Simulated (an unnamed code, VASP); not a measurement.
**NbC: VASP beside the unnamed code**

```
Nb C
1.0
     0.00000    4.49000    4.49000
     2.24500   -2.24500    0.00000
     2.24500    0.00000   -2.24500
Nb C
2 2
Cartesian
  -2.2450 -2.2450 -2.2450
  -2.2450 0.0000 0.0000
  0.0000 0.0000 0.0000
  0.0000 2.2450 2.2450
```

Alike in both runs: task single point; functional PBE; k mesh 4 × 8 × 8; occupations fermi-dirac, width 0.1 eV; no spin polarisation.

|  | VASP | unnamed code |
| --- | --- | --- |
| version | VASP 6.6.1 | unnamed-code development build |
| potentials or method | VASP PAW PBE potentials, release 64 (Nb_sv, C), cutoff 600 eV | all-electron full-potential LAPW, scalar-relativistic |

The unnamed code gave:

```
pressure (GPa) : -0.9
```

Which values does VASP return?

Pressure (GPa): -1.5.

The unnamed code ran all-electron here, and VASP with PAW potentials.
